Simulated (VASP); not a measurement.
# SnO2 (Fm-3m) in VASP: settings compared

The runs below take SnO2 through relaxation of cell and atoms, with RPBE+D3(BJ), RPBE+D4.

All numbers are computed with VASP 6.6.1; they aren't measurements. Logs are shortened: lines on timing, memory, paths and dates and some standing lists are left out, and cuts for length are marked.

### 1 The cell of the first run

Symmetry: Fm-3m, No. 225, cubic system. The conventional cell has a = 5.148 Å, b = 5.148 Å, c = 5.148 Å, α = 90.00°, β = 90.00°, γ = 90.00°. Sn (site symmetry m-3m) has 8 O at 2.23 Å within 2.9 Å. Within 2.9 Å of O (site symmetry -43m) lie 4 Sn at 2.23 Å and 6 O at 2.57 Å.

### 2 Relaxation of cell and atoms, RPBE+D3(BJ)

INCAR

```
SYSTEM = SnO2
PREC = Accurate ; ENCUT = 600
EDIFF = 1E-6 ; ISMEAR = -1
SIGMA = 0.05 ; LREAL = .False.
LASPH = .True. ; NELM = 60
ALGO = Normal ; ISIF = 3
LWAVE = .False. ; LCHARG = .False.
GGA = RP ; IVDW = 12
IBRION = 2 ; NSW = 60
EDIFFG = -0.01
```

KPOINTS

```
regular mesh
0
Gamma
  9 9 9
  0 0 0
```

POSCAR

```
SnO2
1.0
    0.0000000000      2.5741500000      2.5741500000
    2.5741500000      0.0000000000      2.5741500000
    2.5741500000      2.5741500000      0.0000000000
Sn O
1 2
Direct
    0.0000000000      0.0000000000      0.0000000000
    0.7500000000      0.7500000000      0.7500000000
    0.2500000000      0.2500000000      0.2500000000
```

Potentials or basis: VASP PAW PBE potentials, release 64 (Sn_d, O).

On the command line:

```bash
> cat potpaw_PBE.64/Sn_d/POTCAR potpaw_PBE.64/O/POTCAR > POTCAR
> mpirun -np 1 vasp_std > vasp.out
```

OUTCAR:

```text
SYSTEM = SnO2
   PREC = Accurate
   ENCUT = 600
   EDIFF = 1E-6
   ISMEAR = -1
   LREAL = .False.
   LASPH = .True.
   NELM = 60
   ISIF = 3
   GGA = RP
   IVDW = 12
   IBRION = 2
   NSW = 60
   EDIFFG = -0.01
 IVDW          = 12

 ion  position               nearest neighbor table
   1  0.000  0.000  0.000-   2 2.23   3 2.23   2 2.23   2 2.23   2 2.23   3 2.23   3 2.23   3 2.23

   2  0.750  0.750  0.750-   1 2.23   1 2.23   1 2.23   1 2.23
   3  0.250  0.250  0.250-   1 2.23   1 2.23   1 2.23   1 2.23

  LATTYP: Found a face centered cubic cell.
 ALAT       =     5.1483000000

  Lattice vectors:

 A1 = (   0.0000000000,   2.5741500000,   2.5741500000)
 A2 = (   2.5741500000,   0.0000000000,   2.5741500000)
 A3 = (   2.5741500000,   2.5741500000,   0.0000000000)

Analysis of symmetry for initial positions (statically):
=====================================================================
 Subroutine PRICEL returns:
 Original cell was already a primitive cell.

 Routine SETGRP: Setting up the symmetry group for a
 face centered cubic supercell.

 Subroutine GETGRP returns: Found 48 space group operations
 (whereof 48 operations were pure point group operations)
 out of a pool of 48 trial point group operations.

The static configuration has the point symmetry O_h .

Analysis of symmetry for dynamics (positions and initial velocities):
=====================================================================
 Subroutine PRICEL returns:
 Original cell was already a primitive cell.

 Routine SETGRP: Setting up the symmetry group for a
 face centered cubic supercell.

 Subroutine GETGRP returns: Found 48 space group operations
 (whereof 48 operations were pure point group operations)
 out of a pool of 48 trial point group operations.

The dynamic configuration has the point symmetry O_h .

 Subroutine INISYM returns: Found 48 space group operations
 (whereof 48 operations are pure point group operations),
 and found     1 'primitive' translations

----------------------------------------------------------------------------------------

                                     Primitive cell

  volume of cell :      34.1139

  direct lattice vectors                    reciprocal lattice vectors
     0.000000000  2.574150000  2.574150000    -0.194238875  0.194238875  0.194238875
     2.574150000  0.000000000  2.574150000     0.194238875 -0.194238875  0.194238875
     2.574150000  2.574150000  0.000000000     0.194238875  0.194238875 -0.194238875

  length of vectors
     3.640397842  3.640397842  3.640397842     0.336431600  0.336431600  0.336431600

  position of ions in fractional coordinates (direct lattice)
     0.000000000  0.000000000  0.000000000
     0.750000000  0.750000000  0.750000000
     0.250000000  0.250000000  0.250000000

  ion indices of the primitive-cell ions
   primitive index   ion index
                 1           1
                 2           2
                 3           3

----------------------------------------------------------------------------------------

 KPOINTS: regular mesh

Automatic generation of k-mesh.
 Grid dimensions read from file:
 generate k-points for:    9    9    9

 Generating k-lattice:

  Cartesian coordinates                     Fractional coordinates (reciprocal lattice)
    -0.021582097  0.021582097  0.021582097     0.111111111  0.000000000  0.000000000
     0.021582097 -0.021582097  0.021582097     0.000000000  0.111111111  0.000000000
     0.021582097  0.021582097 -0.021582097     0.000000000  0.000000000  0.111111111

  Length of vectors
     0.037381289  0.037381289  0.037381289

  Shift w.r.t. Gamma in fractional coordinates (k-lattice)
     0.000000000  0.000000000  0.000000000

 Subroutine IBZKPT returns following result:
 ===========================================

 Found     35 irreducible k-points:

 Following reciprocal coordinates:
            Coordinates               Weight
  0.000000  0.000000  0.000000      1.000000
  0.111111  0.000000  0.000000      8.000000
  0.222222  0.000000  0.000000      8.000000
  0.333333  0.000000  0.000000      8.000000
  0.444444  0.000000  0.000000      8.000000
  0.111111  0.111111  0.000000      6.000000
[... 16 lines left out ...]
 -0.333333  0.333333  0.000000     12.000000
  0.444444  0.444444  0.000000      6.000000
 [... further k-points ...]
   k-points           NKPTS =     35   k-points in BZ     NKDIM =     35   number of bands    NBANDS=     17
   number of dos      NEDOS =    301   number of ions     NIONS =      3
   total plane-waves  NPLWV =  27000
   dimension x,y,z NGX =    30 NGY =   30 NGZ =   30
   dimension x,y,z NGXF=    60 NGYF=   60 NGZF=   60
   ions per type =               1   2
   NGX,Y,Z   is equivalent  to a cutoff of  13.70, 13.70, 13.70 a.u.
   NGXF,Y,Z  is equivalent  to a cutoff of  27.40, 27.40, 27.40 a.u.
 SYSTEM =  SnO2
   PREC   = accura    normal or accurate (medium, high low for compatibility)
   ISTART =      0    job   : 0-new  1-cont  2-samecut
   ICHARG =      2    charge: 1-file 2-atom 10-const
   ISPIN  =      1    spin polarized calculation?
   LNONCOLLINEAR =      F non collinear calculations
   LSORBIT =      F    spin-orbit coupling
   LASPH  =      T    aspherical Exc in radial PAW
   ENCUT  =  600.0 eV  44.10 Ry    6.64 a.u.   7.27  7.27  7.27*2*pi/ulx,y,z
   NELM   =     60;   NELMIN=  2; NELMDL= -5     # of ELM steps
   EDIFF  = 0.1E-05   stopping-criterion for ELM
   LREAL  =      F    real-space projection
   EDIFFG = -.1E-01   stopping-criterion for IOM
   NSW    =     60    number of steps for IOM
   IBRION =      2    ionic relax: 0-MD 1-quasi-New 2-CG
   NFREE  =      1    steps in history (QN), initial steepest desc. (CG)
   ISIF   =      3    stress and relaxation
   ISYM   =      2    0-nonsym 1-usesym 2-fastsym
   POTIM  = 0.5000    time-step for ionic-motion
   TEBEG  =    0.0;   TEEND  =   0.0 temperature during run
   PSTRESS=    0.0 pullay stress
   NELECT =      26.0000    total number of electrons
   NUPDOWN=      -1.0000    fix difference up-down
   EMIN   =  10.00;   EMAX   =-10.00  energy-range for DOS
   EFERMI =   0.00;   METHOD = LEGACY
   ISMEAR =    -1;   SIGMA  =   0.05  broadening in eV -4-tet -1-fermi 0-gaus
   EFERMI_NEDOS =   21; number of points for ismear=-14 and -15
   IALGO  =     38    algorithm
   IMIX   =      4    mixing-type and parameters
     AMIX     =   0.40;   BMIX     =  1.00
     AMIX_MAG =   1.60;   BMIX_MAG =  1.00
  volume/ion in A,a.u.               =      11.37        76.74
  Fermi-wavevector in a.u.,A,eV,Ry     =   1.495393  2.825884 30.425363  2.236201
  Thomas-Fermi vector in A             =   2.607544
   LORBIT       =      0    0 simple, 1 ext, 2 COOP (PROOUT), +10 PAW based schemes
   GGA     = RP    functional components
   LHFCALC =     F    Hartree Fock is set to
   AEXX    =    0.0000 exact exchange contribution
   IVDW    =    12    specifies the selected vdW correction
   LEPSILON=     F    determine dielectric tensor
   LRPA    =     F    only Hartree local field effects (RPA)
 conjugate gradient relaxation of ions
 non-spin polarized calculation
  energy-cutoff  :      600.00
  volume of cell :       34.11
 maximum number of plane-waves:      1155
 NGX is ok and might be reduce to    30
   NGX = 15   NGY = 15   NGZ = 15

--------------------------------------- Ionic step        1  -------------------------------------------

 number of electron      25.9999996 magnetization

 Free energy of the ion-electron system (eV)
  ---------------------------------------------------
  ext. energy  EPLUGINS =         0.00000000
  ---------------------------------------------------
  free energy    TOTEN  =       -16.69135633 eV

  energy without entropy =      -16.69057448  energy(sigma->0) =      -16.69096541

------------------------ aborting loop because EDIFF is reached ----------------------------------------

 Edisp (eV)   -2.94641

 E8    (eV) :    -1.7665

  FORCE on cell =-STRESS in cart. coord.  units (eV):
  Direction    XX          YY          ZZ          XY          YZ          ZX
  --------------------------------------------------------------------------------------
  -------------------------------------------------------------------------------------
  Total      -2.94186    -2.94186    -2.94186     0.00000    -0.00000    -0.00000
  in kB    -138.16600  -138.16600  -138.16600     0.00000    -0.00000    -0.00000
  external pressure =     -138.17 kB  Pullay stress =        0.00 kB
[... 22 lines left out ...]
  energy  without entropy=      -19.6369868014  energy(sigma->0) =      -19.63737773

--------------------------------------- Ionic step        2  -------------------------------------------

 number of electron      26.0000005 magnetization

 E-fermi :  10.4247     XC(G=0): -12.2647

 val. band max:        9.5843828854   @ k =  -0.3333   0.4444   0.2222
 cond. band min:      11.0723604814   @ k =   0.0000   0.0000   0.0000
 fundamental gap:      1.4879775960
 Fermi energy:        10.4246582968

 k-point     1 :       0.0000    0.0000    0.0000
  band No.  band energies     occupation
      1     -11.0872      2.00000
      2     -10.9686      2.00000
      3     -10.9686      2.00000
      4     -10.9686      2.00000
      5     -10.7250      2.00000
      6     -10.7250      2.00000
[... 9 lines left out ...]
     16      17.2426      0.00000
     17      17.2426      0.00000
[... 443 lines left out ...]
      1     -11.8266      2.00000
      2     -10.8433      2.00000
      3     -10.7227      2.00000
      4     -10.7227      2.00000
      5     -10.6612      2.00000
      6      -9.0804      2.00000
[... 9 lines left out ...]
     16      20.7077      0.00000
     17      23.1199      0.00000

 [... further k-points ...]

------------------------ aborting loop because EDIFF is reached ----------------------------------------

 Edisp (eV)   -3.54507

 E8    (eV) :    -2.1538

  FORCE on cell =-STRESS in cart. coord.  units (eV):
  Direction    XX          YY          ZZ          XY          YZ          ZX
  --------------------------------------------------------------------------------------
  -------------------------------------------------------------------------------------
  Total       3.56459     3.56459     3.56459     0.00000    -0.00000    -0.00000
  in kB     193.61103   193.61103   193.61103     0.00000    -0.00000    -0.00000
  external pressure =      193.61 kB  Pullay stress =        0.00 kB
[... 145 lines left out ...]
  energy  without entropy=      -19.7509718605  energy(sigma->0) =      -19.75097981

--------------------------------------- Ionic step        6  -------------------------------------------

 number of electron      25.9999999 magnetization

 Free energy of the ion-electron system (eV)
  ---------------------------------------------------
  ext. energy  EPLUGINS =         0.00000000
  ---------------------------------------------------
  free energy    TOTEN  =       -16.51205938 eV

  energy without entropy =      -16.51204512  energy(sigma->0) =      -16.51205225

 E-fermi :   8.9363     XC(G=0): -11.8514

 val. band max:        8.4787368489   @ k =  -0.3333   0.4444   0.2222
 cond. band min:       9.1899660169   @ k =   0.0000   0.0000   0.0000
 fundamental gap:      0.7112291681
 Fermi energy:         8.9363301378

 k-point     1 :       0.0000    0.0000    0.0000
  band No.  band energies     occupation
      1     -12.0651      2.00000
      2     -12.0651      2.00000
      3     -12.0651      2.00000
      4     -11.8934      2.00000
      5     -11.8934      2.00000
      6     -11.4713      2.00000
[... 9 lines left out ...]
     16      15.9045      0.00000
     17      15.9045      0.00000
[... 443 lines left out ...]
      1     -12.7122      2.00000
      2     -11.9768      2.00000
      3     -11.8814      2.00000
      4     -11.8814      2.00000
      5     -11.8443      2.00000
      6      -9.7016      2.00000
[... 9 lines left out ...]
     16      19.2007      0.00000
     17      21.1473      0.00000

 [... further k-points ...]

------------------------ aborting loop because EDIFF is reached ----------------------------------------

 Edisp (eV)   -3.23896

 E8    (eV) :    -1.9555

  FORCE on cell =-STRESS in cart. coord.  units (eV):
  Direction    XX          YY          ZZ          XY          YZ          ZX
  --------------------------------------------------------------------------------------
  -------------------------------------------------------------------------------------
  Total       0.01054     0.01054     0.01054     0.00000     0.00000    -0.00000
  in kB       0.53281     0.53281     0.53281     0.00000     0.00000    -0.00000
  external pressure =        0.53 kB  Pullay stress =        0.00 kB
[... 18 lines left out ...]
  FREE ENERGIE OF THE ION-ELECTRON SYSTEM (eV)
  ---------------------------------------------------
  free  energy   TOTEN  =       -19.7510181883 eV

  energy  without entropy=      -19.7510039274  energy(sigma->0) =      -19.75101106

 reached required accuracy - stopping structural energy minimisation
```

Wall time 100 s (1 thread of Intel Xeon Platinum 8375C at 2.90GHz (Ice Lake), shared host); peak memory 0.2 GiB.

What came out:

- Free energy: -19.7510 eV
- Relaxed volume: 10.56 Å³/atom
- Relaxed cell: a = 3.552 Å, b = 3.552 Å, c = 3.552 Å, α = 60.00°, β = 60.00°, γ = 60.00°
- Space group after relaxing (to 0.05 Å): Fm-3m (No. 225)
- Energy gained by relaxing: 37.7 meV/atom
- Ionic steps: 6
- Pressure after relaxing: 0.1 GPa
- Band gap on the k mesh: 0.71 eV, indirect (least direct gap 2.07 eV)
- Dispersion energy per atom: -1.080 eV

The path:
```csv
step,energy change (eV),largest force (eV/Å),pressure (GPa),volume (Å³)
1,0.0000,0.0000,-13.82,34.11
2,0.0101,0.0000,19.36,29.50
3,-0.1132,0.0000,-0.23,31.72
4,-0.1132,0.0000,0.20,31.67
5,-0.1132,0.0000,-0.26,31.72
6,-0.1132,0.0000,0.05,31.69
```

Final structure:
```xyz
3
Lattice="0.0000 2.5116 2.5116 2.5116 0.0000 2.5116 2.5116 2.5116 0.0000" Properties=species:S:1:pos:R:3 pbc="T T T"
Sn    5.0232    2.5116    2.5116
O     3.7674    3.7674    3.7674
O     1.2558    1.2558    1.2558
```

Caveat: the PAW data sets were made with another functional, which shifts forces and pressure a little; spin-orbit coupling is left out, which moves the levels of the heavy elements. A k mesh can miss the band edges.

[end of part 1 of 2]
